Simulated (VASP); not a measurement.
# BN in VASP: further runs

The runs below take BN through single point, with LDA.

Everything below comes from runs of VASP 6.6.1. Logs are shortened: lines on timing, memory, paths and dates and some standing lists are left out, and cuts for length are marked.

**1. The cell of the first run**

The cell holds a slab with vacuum, 2 atoms: a = 2.397 Å, b = 2.397 Å, c = 28.000 Å, α = 90.00°, β = 90.00°, γ = 120.00°.

**2. Single point, LDA**

INCAR

```
SYSTEM = BN
  ALGO = Normal
  DIPOL = 0.5 0.5 0.500
  EDIFF = 1E-6
  ENCUT = 520
  GGA = CA
  GGA_COMPAT = .FALSE.
  IDIPOL = 3
  ISIF = 2
  ISMEAR = 0
  LASPH = .TRUE.
  LCHARG = .FALSE.
  LDIPOL = .TRUE.
  LREAL = .FALSE.
  LWAVE = .FALSE.
  NBANDS = 11
  NELM = 120
  NELMDL = -8
  PREC = Accurate
  SIGMA = 0.02
```

KPOINTS

```
k-points
0
G
  12 12 1
  0 0 0
```

POSCAR

```
BN
1.0
    2.3970000000      0.0000000000      0.0000000000
   -1.1985000000      2.0758628929      0.0000000000
    0.0000000000      0.0000000000     28.0000000000
B N
1 1
Direct
    0.3333333333      0.6666666667      0.5153035714
    0.6666666667      0.3333333333      0.4846964286
```

Potentials or basis: VASP PAW LDA potentials, release 64 (B, N).

Command:

```
> cat potpaw_LDA.64/B/POTCAR potpaw_LDA.64/N/POTCAR > POTCAR
> mpirun -np 1 vasp_std > vasp.out
```

OUTCAR:

```text
SYSTEM = BN
   EDIFF = 1E-6
   ENCUT = 520
   GGA = CA
   ISIF = 2
   ISMEAR = 0
   LASPH = .TRUE.
   LREAL = .FALSE.
   NELM = 120
   NELMDL = -8
   PREC = Accurate

 ion  position               nearest neighbor table
   1  0.333  0.667  0.515-   2 1.63   2 1.63   2 1.63
   2  0.667  0.333  0.485-   1 1.63   1 1.63   1 1.63

  LATTYP: Found a hexagonal cell.
 ALAT       =     2.3970000000
 C/A-ratio  =    11.6812682520

  Lattice vectors:

 A1 = (   2.3970000000,   0.0000000000,   0.0000000000)
 A2 = (  -1.1985000000,   2.0758628929,   0.0000000000)
 A3 = (   0.0000000000,   0.0000000000,  28.0000000000)

Analysis of symmetry for initial positions (statically):
=====================================================================
 Subroutine PRICEL returns:
 Original cell was already a primitive cell.

 Routine SETGRP: Setting up the symmetry group for a
 hexagonal supercell.

 Subroutine GETGRP returns: Found  6 space group operations
 (whereof  6 operations were pure point group operations)
 out of a pool of 24 trial point group operations.

The static configuration has the point symmetry C_3v.

Analysis of symmetry for dynamics (positions and initial velocities):
=====================================================================
 Subroutine PRICEL returns:
 Original cell was already a primitive cell.

 Routine SETGRP: Setting up the symmetry group for a
 hexagonal supercell.

 Subroutine GETGRP returns: Found  6 space group operations
 (whereof  6 operations were pure point group operations)
 out of a pool of 24 trial point group operations.

The dynamic configuration has the point symmetry C_3v.

 Subroutine INISYM returns: Found  6 space group operations
 (whereof  6 operations are pure point group operations),
 and found     1 'primitive' translations

----------------------------------------------------------------------------------------

                                     Primitive cell

  volume of cell :     139.3236

  direct lattice vectors                    reciprocal lattice vectors
     2.397000000  0.000000000  0.000000000     0.417188152  0.240863692  0.000000000
    -1.198500000  2.075862893  0.000000000     0.000000000  0.481727384  0.000000000
     0.000000000  0.000000000 28.000000000     0.000000000  0.000000000  0.035714286

  length of vectors
     2.397000000  2.397000000 28.000000000     0.481727384  0.481727384  0.035714286

  position of ions in fractional coordinates (direct lattice)
     0.333333333  0.666666667  0.515303571
     0.666666667  0.333333333  0.484696429

  ion indices of the primitive-cell ions
   primitive index   ion index
                 1           1
                 2           2

----------------------------------------------------------------------------------------

 KPOINTS: k-points

Automatic generation of k-mesh.
 Grid dimensions read from file:
 generate k-points for:   12   12    1

 Generating k-lattice:

  Cartesian coordinates                     Fractional coordinates (reciprocal lattice)
     0.034765679  0.020071974  0.000000000     0.083333333  0.000000000  0.000000000
     0.000000000  0.040143949  0.000000000     0.000000000  0.083333333  0.000000000
     0.000000000  0.000000000  0.035714286     0.000000000  0.000000000  1.000000000

  Length of vectors
     0.040143949  0.040143949  0.035714286

  Shift w.r.t. Gamma in fractional coordinates (k-lattice)
     0.000000000  0.000000000  0.000000000

 Subroutine IBZKPT returns following result:
 ===========================================

 Found     19 irreducible k-points:

 Following reciprocal coordinates:
            Coordinates               Weight
  0.000000  0.000000  0.000000      1.000000
  0.083333  0.000000  0.000000      6.000000
  0.166667  0.000000  0.000000      6.000000
  0.250000  0.000000  0.000000      6.000000
  0.333333 -0.000000  0.000000      6.000000
  0.416667  0.000000  0.000000      6.000000
[... 11 lines left out ...]
  0.333333  0.250000  0.000000     12.000000
  0.333333  0.333333  0.000000      2.000000
   k-points           NKPTS =     19   k-points in BZ     NKDIM =     19   number of bands    NBANDS=     11
   number of dos      NEDOS =    301   number of ions     NIONS =      2
   total plane-waves  NPLWV =  68040
   dimension x,y,z NGX =    18 NGY =   18 NGZ =  210
   dimension x,y,z NGXF=    36 NGYF=   36 NGZF=  420
   ions per type =               1   1
   NGX,Y,Z   is equivalent  to a cutoff of  12.48, 12.48, 12.47 a.u.
   NGXF,Y,Z  is equivalent  to a cutoff of  24.97, 24.97, 24.94 a.u.
 SYSTEM =  BN
   PREC   = accura    normal or accurate (medium, high low for compatibility)
   ISTART =      0    job   : 0-new  1-cont  2-samecut
   ICHARG =      2    charge: 1-file 2-atom 10-const
   ISPIN  =      1    spin polarized calculation?
   LNONCOLLINEAR =      F non collinear calculations
   LSORBIT =      F    spin-orbit coupling
   LASPH  =      T    aspherical Exc in radial PAW
   ENCUT  =  520.0 eV  38.22 Ry    6.18 a.u.   4.46  4.46 52.06*2*pi/ulx,y,z
   NELM   =    120;   NELMIN=  2; NELMDL= -8     # of ELM steps
   EDIFF  = 0.1E-05   stopping-criterion for ELM
   LREAL  =      F    real-space projection
   EDIFFG = 0.1E-04   stopping-criterion for IOM
   NSW    =      0    number of steps for IOM
   IBRION =     -1    ionic relax: 0-MD 1-quasi-New 2-CG
   NFREE  =      0    steps in history (QN), initial steepest desc. (CG)
   ISIF   =      2    stress and relaxation
   ISYM   =      2    0-nonsym 1-usesym 2-fastsym
   POTIM  = 0.5000    time-step for ionic-motion
   TEBEG  =    0.0;   TEEND  =   0.0 temperature during run
   PSTRESS=    0.0 pullay stress
   NELECT =       8.0000    total number of electrons
   NUPDOWN=      -1.0000    fix difference up-down
   EMIN   =  10.00;   EMAX   =-10.00  energy-range for DOS
   EFERMI =   0.00;   METHOD = LEGACY
   ISMEAR =     0;   SIGMA  =   0.02  broadening in eV -4-tet -1-fermi 0-gaus
   EFERMI_NEDOS =   21; number of points for ismear=-14 and -15
   IALGO  =     38    algorithm
   IMIX   =      4    mixing-type and parameters
     AMIX     =   0.40;   BMIX     =  1.00
     AMIX_MAG =   1.60;   BMIX_MAG =  1.00
  volume/ion in A,a.u.               =      69.66       470.10
  Fermi-wavevector in a.u.,A,eV,Ry     =   0.631582  1.193517  5.427311  0.398896
  Thomas-Fermi vector in A             =   1.694606
   LORBIT       =      0    0 simple, 1 ext, 2 COOP (PROOUT), +10 PAW based schemes
   GGA     = CA    functional components
   LHFCALC =     F    Hartree Fock is set to
   AEXX    =    0.0000 exact exchange contribution
   IVDW    =     0    specifies the selected vdW correction
   LEPSILON=     F    determine dielectric tensor
   LRPA    =     F    only Hartree local field effects (RPA)
 non-spin polarized calculation
 Gauss-broadening in eV      SIGMA  =   0.02
  energy-cutoff  :      520.00
  volume of cell :      139.32
 maximum number of plane-waves:      3819
 NGX is ok and might be reduce to    18
   NGX =  9   NGY =  9   NGZ =105

 dipolmoment           0.000000      0.000000      0.000000 electrons x Angstroem

 number of electron       7.9999999 magnetization

 dipolmoment           0.000000      0.000000     -0.069328 electrons x Angstroem

 Free energy of the ion-electron system (eV)
  ---------------------------------------------------
  ext. energy  EPLUGINS =         0.00000000
  ---------------------------------------------------
  free energy    TOTEN  =       -14.07734230 eV

  energy without entropy =      -14.07642258  energy(sigma->0) =      -14.07688244

 E-fermi :  -4.7768     XC(G=0):  -1.8868

 val. band max:       -4.7797315794   @ k =   0.1667   0.0833   0.0000
 cond. band min:      -4.6592190374   @ k =   0.1667   0.0000   0.0000
 fundamental gap:      0.1205125419
 Fermi energy:        -4.7767556725

 k-point     1 :       0.0000    0.0000    0.0000
  band No.  band energies     occupation
      1     -23.2252      2.00000
      2     -12.1100      2.00000
      3      -5.7938      2.00000
      4      -3.7600      0.00000
      5      -3.7600      0.00000
      6      -0.5724      0.00000
      7       0.2838      0.00000
      8       1.1284      0.00000
      9       2.1219      0.00000
     10       2.4447      0.00000
     11       2.8472      0.00000

 k-point     2 :       0.0833    0.0000    0.0000
  band No.  band energies     occupation
      1     -23.0562      2.00000
      2     -11.9287      2.00000
      3      -5.6571      2.00000
      4      -4.4736      0.00000
      5      -4.0215      0.00000
      6      -0.3406      0.00000
      7       0.5245      0.00000
      8       1.3670      0.00000
      9       2.3564      0.00000
     10       2.6709      0.00000
     11       3.0853      0.00000

 k-point     3 :       0.1667    0.0000    0.0000
  band No.  band energies     occupation
      1     -22.5555      2.00000
      2     -11.3955      2.00000
      3      -6.3501      2.00000
      4      -5.1564      2.00000
      5      -4.6592      0.00000
      6       0.3515      0.00000
      7       1.2463      0.00000
      8       2.0823      0.00000
      9       3.0415      0.00000
     10       3.3237      0.00000
     11       3.7884      0.00000
[... 197 lines left out ...]
 k-point    18 :       0.3333    0.2500    0.0000
  band No.  band energies     occupation
      1     -18.4970      2.00000
      2     -12.4745      2.00000
      3     -10.3784      2.00000
      4      -7.0486      2.00000
      5      -3.2370      0.00000
      6       0.6682      0.00000
      7       4.0485      0.00000
      8       7.8133      0.00000
      9       8.7640      0.00000
     10       9.2048      0.00000
     11       9.8975      0.00000

 k-point    19 :       0.3333    0.3333    0.0000
  band No.  band energies     occupation
      1     -18.1989      2.00000
      2     -11.8734      2.00000
      3     -11.6495      2.00000
      4      -6.7885      2.00000
      5      -2.9826      0.00000
      6       0.1519      0.00000
      7       4.0716      0.00000
      8       9.0000      0.00000
      9       9.5125      0.00000
     10      10.4573      0.00000
     11      10.8010      0.00000

------------------------ aborting loop because EDIFF is reached ----------------------------------------

 vacuum level on the upper side and lower side of the slab       (xc-potential included)        -1.246         1.227

  FORCE on cell =-STRESS in cart. coord.  units (eV):
  Direction    XX          YY          ZZ          XY          YZ          ZX
  --------------------------------------------------------------------------------------
  -------------------------------------------------------------------------------------
  Total        0.0392994      0.0392994     -6.8111040      0.0000000      0.0000000      0.0000000
  in kB        0.4519305      0.4519305    -78.3255341      0.0000000      0.0000000      0.0000000
  external PRESSURE =     -25.8072244 kB  Pullay stress =       0.0000000 kB

 VOLUME and BASIS-vectors are now :
 -----------------------------------------------------------------------------
  energy-cutoff  :      520.00
  volume of cell :      139.32
      direct lattice vectors                 reciprocal lattice vectors
     2.397000000  0.000000000  0.000000000     0.417188152  0.240863692  0.000000000
    -1.198500000  2.075862893  0.000000000     0.000000000  0.481727384  0.000000000
     0.000000000  0.000000000 28.000000000     0.000000000  0.000000000  0.035714286

 POSITION                                       TOTAL-FORCE (eV/Angst)
 -----------------------------------------------------------------------------------
     -0.00000      1.38391     14.42850         0.000000      0.000000     -7.930693
      1.19850      0.69195     13.57150        -0.000000     -0.000000      7.930693
 -----------------------------------------------------------------------------------
    total drift:                                0.000000      0.000000      0.000128

  FREE ENERGIE OF THE ION-ELECTRON SYSTEM (eV)
  ---------------------------------------------------
  free  energy   TOTEN  =       -14.0773423019 eV

  energy  without entropy=      -14.0764225758  energy(sigma->0) =      -14.07688244

 vacuum level on the upper side and lower side of the slab        -0.007         2.515
```

It took 58 s on 1 thread of Intel Xeon Platinum 8488C (Sapphire Rapids), shared host; peak memory 0.2 GiB.

What came out:

```
Free energy            : -14.0773 eV
Largest force          : 7.931 eV/Å
Band gap on the k mesh : zero (bands 4 and 5 overlap by 1.02 eV)
```

Forces in eV/Å, atoms in the order of the input:
```
B    0.000  0.000 -7.931
N    0.000  0.000  7.931
```

**3. Single point, LDA**

INCAR

```
SYSTEM = BN
ALGO     = Normal         ! electronic algorithm
DIPOL    = 0.5 0.5 0.500
EDIFF    = 1E-6           ! SCF threshold, eV
ENCUT    = 520            ! plane-wave cutoff, eV
GGA      = CA             ! functional
GGA_COMPAT= .False.      
IDIPOL   = 3            
ISIF     = 2              ! what is computed and relaxed
ISMEAR   = 0              ! smearing method
LASPH    = .True.         ! aspherical terms in the spheres
LCHARG   = .False.        ! write CHGCAR
LDIPOL   = .True.       
LREAL    = .False.        ! projectors in reciprocal space
LWAVE    = .False.        ! write WAVECAR
NBANDS   = 11             ! bands
NELM     = 120            ! most SCF steps
NELMDL   = -8           
PREC     = Accurate       ! precision mode
SIGMA    = 0.02           ! smearing width, eV
```

KPOINTS

```
k-points
0
Gamma
  12 12 1
  0 0 0
```

POSCAR

```
BN
1.0
    2.3970000000      0.0000000000      0.0000000000
   -1.1985000000      2.0758628929      0.0000000000
    0.0000000000      0.0000000000     28.0000000000
B N
1 1
Direct
    0.3333333333      0.6666666667      0.5025535714
    0.6666666667      0.3333333333      0.4974464286
```

Potentials or basis: VASP PAW LDA potentials, release 64 (B, N).

Command:

```
> cat potpaw_LDA.64/B/POTCAR potpaw_LDA.64/N/POTCAR > POTCAR
> mpirun -np 1 vasp_std > vasp.out
```

OUTCAR:

```text
SYSTEM = BN
   EDIFF = 1E-6
   ENCUT = 520
   GGA = CA
   ISIF = 2
   ISMEAR = 0
   LASPH = .True.
   LREAL = .False.
   NELM = 120
   NELMDL = -8
   PREC = Accurate

 ion  position               nearest neighbor table
   1  0.333  0.667  0.503-   2 1.39   2 1.39   2 1.39
   2  0.667  0.333  0.497-   1 1.39   1 1.39   1 1.39

  LATTYP: Found a hexagonal cell.
 ALAT       =     2.3970000000
 C/A-ratio  =    11.6812682520

  Lattice vectors:

 A1 = (   2.3970000000,   0.0000000000,   0.0000000000)
 A2 = (  -1.1985000000,   2.0758628929,   0.0000000000)
 A3 = (   0.0000000000,   0.0000000000,  28.0000000000)

Analysis of symmetry for initial positions (statically):
=====================================================================
 Subroutine PRICEL returns:
 Original cell was already a primitive cell.

 Routine SETGRP: Setting up the symmetry group for a
 hexagonal supercell.

 Subroutine GETGRP returns: Found  6 space group operations
 (whereof  6 operations were pure point group operations)
 out of a pool of 24 trial point group operations.

[... 175 lines left out ...]
      6       0.5668      0.00000
      7       1.0135      0.00000
      8       1.4516      0.00000
      9       1.7875      0.00000
     10       2.4584      0.00000
     11       2.7248      0.00000
[... 239 lines left out ...]
 k-point    19 :       0.3333    0.3333    0.0000
  band No.  band energies     occupation
      1     -18.8454      2.00000
      2     -13.5074      2.00000
      3     -12.0561      2.00000
      4      -4.8885      2.00000
      5      -0.1369      0.00000
      6       7.2432      0.00000
      7       9.6755      0.00000
      8      10.6018      0.00000
      9      10.6502      0.00000
     10      12.0343      0.00000
     11      12.1899      0.00000

------------------------ aborting loop because EDIFF is reached ----------------------------------------

 vacuum level on the upper side and lower side of the slab       (xc-potential included)        -0.603         0.585

  FORCE on cell =-STRESS in cart. coord.  units (eV):
  Direction    XX          YY          ZZ          XY          YZ          ZX
  --------------------------------------------------------------------------------------
  -------------------------------------------------------------------------------------
  Total        4.8987872      4.8987872     -0.3088030      0.0000000     -0.0000000      0.0000000
  in kB       56.3344981     56.3344981     -3.5511367      0.0000000     -0.0000000      0.0000000
  external PRESSURE =      36.3726198 kB  Pullay stress =       0.0000000 kB

 VOLUME and BASIS-vectors are now :
 -----------------------------------------------------------------------------
  energy-cutoff  :      520.00
  volume of cell :      139.32
      direct lattice vectors                 reciprocal lattice vectors
     2.397000000  0.000000000  0.000000000     0.417188152  0.240863692  0.000000000
    -1.198500000  2.075862893  0.000000000     0.000000000  0.481727384  0.000000000
     0.000000000  0.000000000 28.000000000     0.000000000  0.000000000  0.035714286

 POSITION                                       TOTAL-FORCE (eV/Angst)
 -----------------------------------------------------------------------------------
     -0.00000      1.38391     14.07150        -0.000000     -0.000000     -2.022158
      1.19850      0.69195     13.92850         0.000000      0.000000      2.022158
 -----------------------------------------------------------------------------------
    total drift:                                0.000000      0.000000      0.000214

  FREE ENERGIE OF THE ION-ELECTRON SYSTEM (eV)
  ---------------------------------------------------
  free  energy   TOTEN  =       -18.9035280849 eV

  energy  without entropy=      -18.9035280849  energy(sigma->0) =      -18.90352808

 vacuum level on the upper side and lower side of the slab         0.421         1.633
```

Run time: 55 s. Hardware: 1 thread of Intel Xeon Platinum 8488C (Sapphire Rapids), shared host; peak memory 0.2 GiB.

Results:

* Free energy: -18.9035 eV
* Largest force: 2.022 eV/Å
* Band gap on the k mesh: 4.20 eV (least direct gap 4.75 eV)

Forces in eV/Å, atoms in the order of the input:
```
B    0.000  0.000 -2.022
N    0.000  0.000  2.022
```

**4. Single point, LDA**

INCAR is that of step 3.

KPOINTS is that of step 3.

POSCAR

```
BN
1.0
    2.3970000000      0.0000000000      0.0000000000
   -1.1985000000      2.0758628929      0.0000000000
    0.0000000000      0.0000000000     28.0000000000
B N
1 1
Direct
    0.3333333333      0.6666666667      0.5076607143
    0.6666666667      0.3333333333      0.4923392857
```

Command:

```
> cat potpaw_LDA.64/B/POTCAR potpaw_LDA.64/N/POTCAR > POTCAR
> mpirun -np 1 vasp_std > vasp.out
```

It took 54 s on 1 thread of Intel Xeon Platinum 8488C (Sapphire Rapids), shared host; peak memory 0.2 GiB.

It converged, with:

| Quantity | Value |
| --- | --- |
| Free energy | -17.7147 eV |
| Largest force | 6.371 eV/Å |
| Band gap on the k mesh | 2.34 eV |

Forces on the atoms (eV/Å):
```
B    0.000  0.000 -6.371
N    0.000  0.000  6.371
```

Levels at points of the mesh, in eV from the valence-band top:
```tsv
k point	band 1	band 2	band 3	band 4	band 5	band 6	band 7	band 8	band 9
(0.00, 0.00, 0.00)	-18.10	-6.04	0.00	0.00	2.34	4.39	4.93	5.86	6.83
(0.50, 0.00, 0.00)	-14.36	-9.00	-3.14	-1.18	3.26	9.54	12.00	12.68	13.17
```

(Continued in part 2 of 2.)
